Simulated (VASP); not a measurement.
# Sb (Fd-3m) in VASP: vibrations by perturbation theory with PBE

Aim: the vibrations by perturbation theory of Sb with PBE.

Everything below comes from runs of VASP 6.6.1. Logs are shortened: lines on timing, memory, paths and dates and some standing lists are left out, and cuts for length are marked.

### 1 The cell of the first run

The structure is cubic, space group Fd-3m (No. 227). Conventional cell: a = 6.995 Å, b = 6.995 Å, c = 6.995 Å, α = 90.00°, β = 90.00°, γ = 90.00°. Within 4.0 Å of Sb (site symmetry -43m) lie 4 Sb at 3.03 Å.

This isn't the form of Sb at room conditions, which is rhombohedral.

### 2 Vibrations by perturbation theory, PBE

The input, INCAR:

```
PREC = Accurate ; ENCUT = 500
EDIFF = 1E-8 ; ISMEAR = -1
SIGMA = 0.1 ; LREAL = False
LASPH = True ; NELM = 120
ALGO = Normal ; ISIF = 2
LWAVE = False ; LCHARG = False
GGA = PE ; NBANDS = 12
IBRION = 8 ; NSW = 1
GGA_COMPAT = False
```

The input, KPOINTS:

```
regular mesh
0
Gamma
  4 4 4
```

The input, POSCAR:

```
Sb
1.0
    0.0000000000      3.4973500000      3.4973500000
    3.4973500000      0.0000000000      3.4973500000
    3.4973500000      3.4973500000      0.0000000000
Sb
2
Direct
    0.0000000000      0.0000000000      0.0000000000
    0.2500000000      0.2500000000      0.2500000000
```

Potentials or basis: VASP PAW PBE potentials, release 64 (Sb).

Run with:

```sh
$ cat potpaw_PBE.64/Sb/POTCAR > POTCAR
$ mpirun -np 1 vasp_std > vasp.out
```

OUTCAR:

```text
PREC = Accurate
   ENCUT = 500
   EDIFF = 1E-8
   ISMEAR = -1
   LREAL = False
   LASPH = True
   NELM = 120
   ISIF = 2
   GGA = PE
   IBRION = 8
   NSW = 1

 ion  position               nearest neighbor table
   1  0.000  0.000  0.000-   2 3.03   2 3.03   2 3.03   2 3.03
   2  0.250  0.250  0.250-   1 3.03   1 3.03   1 3.03   1 3.03

  LATTYP: Found a face centered cubic cell.
 ALAT       =     6.9947000000

  Lattice vectors:

 A1 = (   0.0000000000,   3.4973500000,   3.4973500000)
 A2 = (   3.4973500000,   0.0000000000,   3.4973500000)
 A3 = (   3.4973500000,   3.4973500000,   0.0000000000)

Analysis of symmetry for initial positions (statically):
=====================================================================
 Subroutine PRICEL returns:
 Original cell was already a primitive cell.

 Routine SETGRP: Setting up the symmetry group for a
 face centered cubic supercell.

 Subroutine GETGRP returns: Found 48 space group operations
 (whereof 24 operations were pure point group operations)
 out of a pool of 48 trial point group operations.

The static configuration has the point symmetry T_d .
 The point group associated with its full space group is O_h .

Analysis of symmetry for dynamics (positions and initial velocities):
=====================================================================
 Subroutine PRICEL returns:
 Original cell was already a primitive cell.

 Routine SETGRP: Setting up the symmetry group for a
 face centered cubic supercell.

 Subroutine GETGRP returns: Found 48 space group operations
 (whereof 24 operations were pure point group operations)
 out of a pool of 48 trial point group operations.

The dynamic configuration has the point symmetry T_d .
 The point group associated with its full space group is O_h .

 Subroutine INISYM returns: Found 48 space group operations
 (whereof 24 operations are pure point group operations),
 and found     1 'primitive' translations

----------------------------------------------------------------------------------------

                                     Primitive cell

  volume of cell :      85.5554

  direct lattice vectors                    reciprocal lattice vectors
     0.000000000  3.497350000  3.497350000    -0.142965388  0.142965388  0.142965388
     3.497350000  0.000000000  3.497350000     0.142965388 -0.142965388  0.142965388
     3.497350000  3.497350000  0.000000000     0.142965388  0.142965388 -0.142965388

  length of vectors
     4.945999802  4.945999802  4.945999802     0.247623316  0.247623316  0.247623316

  position of ions in fractional coordinates (direct lattice)
     0.000000000  0.000000000  0.000000000
     0.250000000  0.250000000  0.250000000

  ion indices of the primitive-cell ions
   primitive index   ion index
                 1           1
                 2           2

----------------------------------------------------------------------------------------

 KPOINTS: regular mesh

Automatic generation of k-mesh.
 Grid dimensions read from file:
 generate k-points for:    4    4    4

 Generating k-lattice:

  Cartesian coordinates                     Fractional coordinates (reciprocal lattice)
    -0.035741347  0.035741347  0.035741347     0.250000000  0.000000000  0.000000000
     0.035741347 -0.035741347  0.035741347     0.000000000  0.250000000  0.000000000
     0.035741347  0.035741347 -0.035741347     0.000000000  0.000000000  0.250000000

  Length of vectors
     0.061905829  0.061905829  0.061905829

  Shift w.r.t. Gamma in fractional coordinates (k-lattice)
     0.000000000  0.000000000  0.000000000

 Subroutine IBZKPT returns following result:
 ===========================================

 Found      8 irreducible k-points:

 Following reciprocal coordinates:
            Coordinates               Weight
  0.000000  0.000000  0.000000      1.000000
  0.250000  0.000000  0.000000      8.000000
  0.500000  0.000000  0.000000      4.000000
  0.250000  0.250000  0.000000      6.000000
  0.500000  0.250000  0.000000     24.000000
 -0.250000  0.250000  0.000000     12.000000
  0.500000  0.500000  0.000000      3.000000
 -0.250000  0.500000  0.250000      6.000000
   k-points           NKPTS =      8   k-points in BZ     NKDIM =      8   number of bands    NBANDS=     12
   number of dos      NEDOS =    301   number of ions     NIONS =      2
   total plane-waves  NPLWV =  46656
   dimension x,y,z NGX =    36 NGY =   36 NGZ =   36
   dimension x,y,z NGXF=    72 NGYF=   72 NGZF=   72
   ions per type =               2
   NGX,Y,Z   is equivalent  to a cutoff of  12.10, 12.10, 12.10 a.u.
   NGXF,Y,Z  is equivalent  to a cutoff of  24.20, 24.20, 24.20 a.u.
 SYSTEM =  unknown system
   PREC   = accura    normal or accurate (medium, high low for compatibility)
   ISTART =      0    job   : 0-new  1-cont  2-samecut
   ICHARG =      2    charge: 1-file 2-atom 10-const
   ISPIN  =      1    spin polarized calculation?
   LNONCOLLINEAR =      F non collinear calculations
   LSORBIT =      F    spin-orbit coupling
   LASPH  =      T    aspherical Exc in radial PAW
   ENCUT  =  500.0 eV  36.75 Ry    6.06 a.u.   9.02  9.02  9.02*2*pi/ulx,y,z
   NELM   =    120;   NELMIN=  2; NELMDL= -5     # of ELM steps
   EDIFF  = 0.1E-07   stopping-criterion for ELM
   LREAL  =      F    real-space projection
   EDIFFG = 0.1E-06   stopping-criterion for IOM
   NSW    =      1    number of steps for IOM
   IBRION =      8    ionic relax: 0-MD 1-quasi-New 2-CG
   NFREE  =      0    steps in history (QN), initial steepest desc. (CG)
   ISIF   =      2    stress and relaxation
   ISYM   =      2    0-nonsym 1-usesym 2-fastsym
   POTIM  = 0.5000    time-step for ionic-motion
   TEBEG  =    0.0;   TEEND  =   0.0 temperature during run
   PSTRESS=    0.0 pullay stress
   NELECT =      10.0000    total number of electrons
   NUPDOWN=      -1.0000    fix difference up-down
   EMIN   =  10.00;   EMAX   =-10.00  energy-range for DOS
   EFERMI =   0.00;   METHOD = LEGACY
   ISMEAR =    -1;   SIGMA  =   0.10  broadening in eV -4-tet -1-fermi 0-gaus
   EFERMI_NEDOS =   21; number of points for ismear=-14 and -15
   IALGO  =     38    algorithm
   IMIX   =      4    mixing-type and parameters
     AMIX     =   0.40;   BMIX     =  1.00
     AMIX_MAG =   1.60;   BMIX_MAG =  1.00
  volume/ion in A,a.u.               =      42.78       288.68
  Fermi-wavevector in a.u.,A,eV,Ry     =   0.800434  1.512602  8.717187  0.640695
  Thomas-Fermi vector in A             =   1.907729
   LORBIT       =      0    0 simple, 1 ext, 2 COOP (PROOUT), +10 PAW based schemes
   GGA     = PE    functional components
   LHFCALC =     F    Hartree Fock is set to
   AEXX    =    0.0000 exact exchange contribution
   IVDW    =     0    specifies the selected vdW correction
   LEPSILON=     F    determine dielectric tensor
   LRPA    =     F    only Hartree local field effects (RPA)
 non-spin polarized calculation
  energy-cutoff  :      500.00
  volume of cell :       85.56
 maximum number of plane-waves:      2200
   NGX = 17   NGY = 17   NGZ = 17

--------------------------------------- Ionic step        1  -------------------------------------------

 number of electron      10.0000000 magnetization

 Free energy of the ion-electron system (eV)
  ---------------------------------------------------
  ext. energy  EPLUGINS =         0.00000000
  ---------------------------------------------------
  free energy    TOTEN  =        -7.80559312 eV

  energy without entropy =       -7.77870057  energy(sigma->0) =       -7.79214685

 E-fermi :   3.6606     XC(G=0):  -7.8719

 val. band max:        3.5863853241   @ k =   0.2500   0.2500   0.0000
 cond. band min:       4.3550250782   @ k =   0.0000   0.0000   0.0000
 fundamental gap:      0.7686397542
 Fermi energy:         3.6606410641

 k-point     1 :       0.0000    0.0000    0.0000
  band No.  band energies     occupation
      1      -7.5988      2.00000
      2      -1.5860      2.00000
      3       2.0679      2.00000
      4       2.0679      2.00000
      5       2.0679      2.00000
      6       4.3550      0.00193
      7       4.3550      0.00193
      8       4.3550      0.00193
      9       7.7759      0.00000
     10      10.1747      0.00000
     11      10.1747      0.00000
     12      11.3702      0.00000
[... 91 lines left out ...]
 k-point     8 :      -0.2500    0.5000    0.2500
  band No.  band energies     occupation
      1      -5.4525      2.00000
      2      -5.4525      2.00000
      3       0.1974      2.00000
      4       0.1974      2.00000
      5       4.5828      0.00020
      6       4.5828      0.00020
      7       6.3998      0.00000
      8       6.3998      0.00000
      9       9.7867      0.00000
     10       9.7867      0.00000
     11      11.8156      0.00000
     12      11.8156      0.00000

------------------------ aborting loop because EDIFF is reached ----------------------------------------

  FORCE on cell =-STRESS in cart. coord.  units (eV):
  Direction    XX          YY          ZZ          XY          YZ          ZX
  --------------------------------------------------------------------------------------
  -------------------------------------------------------------------------------------
  Total       -0.4288534     -0.4288534     -0.4288534      0.0000000      0.0000000     -0.0000000
  in kB       -8.0310468     -8.0310468     -8.0310468      0.0000000      0.0000000     -0.0000000
  external PRESSURE =      -8.0310468 kB  Pullay stress =       0.0000000 kB

 VOLUME and BASIS-vectors are now :
 -----------------------------------------------------------------------------
  energy-cutoff  :      500.00
  volume of cell :       85.56
      direct lattice vectors                 reciprocal lattice vectors
     0.000000000  3.497350000  3.497350000    -0.142965388  0.142965388  0.142965388
     3.497350000  0.000000000  3.497350000     0.142965388 -0.142965388  0.142965388
     3.497350000  3.497350000  0.000000000     0.142965388  0.142965388 -0.142965388

 POSITION                                       TOTAL-FORCE (eV/Angst)
 -----------------------------------------------------------------------------------
      0.00000      0.00000      0.00000         0.000000      0.000000      0.000000
      1.74867      1.74867      1.74867        -0.000000     -0.000000     -0.000000
 -----------------------------------------------------------------------------------
    total drift:                                0.000000      0.000000      0.000000

  FREE ENERGIE OF THE ION-ELECTRON SYSTEM (eV)
  ---------------------------------------------------
  free  energy   TOTEN  =        -7.8055931241 eV

  energy  without entropy=       -7.7787005674  energy(sigma->0) =       -7.79214685

[... ionic steps 2 to 3 ...]

--------------------------------------- Ionic step        4  -------------------------------------------

 Free energy of the ion-electron system (eV)
  ---------------------------------------------------
  ---------------------------------------------------
  free energy    TOTEN  =        -0.02584405 eV

  energy without entropy =       -0.02584405

------------------------ aborting loop because EDIFF is reached ----------------------------------------

 INTERNAL STRAIN TENSOR  FOR ION    1  DIRECTION 1   (eV/Angst):
 -----------------------------------------------------------------------------
    -0.01497  0.00000  0.00000
    -0.00000  0.00982  4.50663
     0.00000  4.50663  0.00982

 INTERNAL STRAIN TENSOR FOR ION    2 for displacements in x,y,z  (eV/Angst):
          X           Y           Z          XY          YZ          ZX
  --------------------------------------------------------------------------------
  x     0.00000     0.00000     0.00000     0.00000    -4.50663    -0.00000
  y     0.00000     0.00000     0.00000     0.00000     0.00000    -4.50663
  z     0.00000     0.00000     0.00000    -4.50663    -0.00000     0.00000

 SECOND DERIVATIVES (NOT SYMMETRIZED)
 ------------------------------------
               1X          1Y          1Z          2X          2Y          2Z
  1X    -4.257493    0.000000    0.000000    4.257493    0.000000    0.000000
  1Y     0.000000   -4.257493    0.000000    0.000000    4.257493    0.000000
  1Z     0.000000    0.000000   -4.257493    0.000000    0.000000    4.257493
  2X     4.257493    0.000000    0.000000   -4.257493    0.000000    0.000000
  2Y     0.000000    4.257493    0.000000    0.000000   -4.257493    0.000000
  2Z     0.000000    0.000000    4.257493    0.000000    0.000000   -4.257493

 Eigenvectors and eigenvalues of the dynamical matrix
 ----------------------------------------------------

   1 f  =    4.134359 THz    25.976946 2PiTHz  137.907387 cm-1    17.098329 meV
             X         Y         Z           dx          dy          dz
      0.000000  0.000000  0.000000     0.000000   -0.707107    0.000000
      1.748675  1.748675  1.748675     0.000000    0.707107    0.000000
[... 21 lines left out ...]
   6 f  =    0.000000 THz     0.000000 2PiTHz    0.000000 cm-1     0.000000 meV
             X         Y         Z           dx          dy          dz
      0.000000  0.000000  0.000000     0.000000    0.000000    0.707107
      1.748675  1.748675  1.748675     0.000000    0.000000    0.707107

--------------------------------------------------------------------------------------------------------

 ELASTIC MODULI CONTR FROM IONIC RELAXATION (kBar)
 Direction    XX          YY          ZZ          XY          YZ          ZX
 --------------------------------------------------------------------------------
 XX           0.0000      0.0000      0.0000      0.0000      0.0000      0.0000
 YY           0.0000      0.0000      0.0000      0.0000      0.0000      0.0000
 ZZ           0.0000      0.0000      0.0000      0.0000      0.0000      0.0000
 XY           0.0000      0.0000      0.0000    -89.3333      0.0000      0.0000
 YZ           0.0000      0.0000      0.0000      0.0000    -89.3333      0.0000
 ZX           0.0000      0.0000      0.0000      0.0000      0.0000    -89.3333
 --------------------------------------------------------------------------------
```

Wall time 50 s (1 thread of Intel Xeon (Emerald Rapids), shared host); peak memory 0.24 GiB.

What came out:

```
Highest phonon frequency at Γ : 138 cm⁻¹
```

Phonon frequencies in cm⁻¹ (negative: imaginary):
| q point | frequencies |
| --- | --- |
| (0.000, 0.000, 0.000) | 0 0 0 138 138 138 |

Caveat: the k points lie up to 0.39 Å⁻¹ apart; spin-orbit coupling is left out, which moves the levels of the heavy elements.
